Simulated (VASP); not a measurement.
Crystal: SmNbS3.

```
CELL_PARAMETERS angstrom
4.86646 0.00000 0.00000
0.00000 4.86646 0.00000
0.00000 0.00000 4.95434
ATOMIC_POSITIONS crystal
Sm 0.50000 0.50000 0.82746
Nb 0.00000 0.00000 0.57103
S 0.00000 0.50000 0.55016
S 0.00000 0.00000 0.06288
S 0.50000 0.00000 0.55016
```

The cell was generated, and may not be a known phase.

Base run:

```yaml
Program: VASP 6.6.1
Functional: PBE
Potentials_or_basis: VASP PAW PBE potentials, release 64 (Sm_3, Nb_sv, S), 4f in core
Cutoff: 500 eV
k_mesh: 4 × 4 × 4
Occupations: gaussian, width 0.1 eV
Spin: collinear spin
Starting_moments: "[0.02, 0.33, 0.02, 0.05, 0.02] μB"
```

Its results: pressure -0.1 GPa; net moment 0.67 μB per cell; site moments Sm +0.03; Nb +0.38; S +0.01, +0.03 (each value once) μB; largest force 0.020 eV/Å.

Task: The run is repeated on the same cell with these changes: potentials or basis from VASP PAW PBE potentials, release 64 (Sm_3, Nb_sv, S), 4f in core to VASP PAW PBE potentials, release 64 (Sm, Nb_sv, S); cutoff from 500 eV to 690 eV; further incar settings from ALGO = Normal; EDIFF = 1e-06; NBANDS = 33 to ALGO = All; EDIFF = 1e-06; NBANDS = 36; valence electrons from 42 to 47. What comes out?

Result: Pressure 1.2 GPa; net moment 5.92 μB per cell; site moments Sm +5.46; Nb +0.14; S -0.03, +0.01 (each value once) μB; largest force 0.694 eV/Å.

Caveats: the magnetic or orbital state may not be the lowest.

Timing: of two timed runs behind this (PBE single point; inputs of 5 atoms), the shorter took 2.1 min of wall time and the longer 7.6 min, on 1 to 4 MPI ranks of AMD EPYC 7R43 (Zen 3) or Intel Xeon Platinum 8375C (Ice Lake). Launch command of the longer: `mpirun -np 4 vasp_std > vasp.out`. The hosts were shared, so the times are rough.
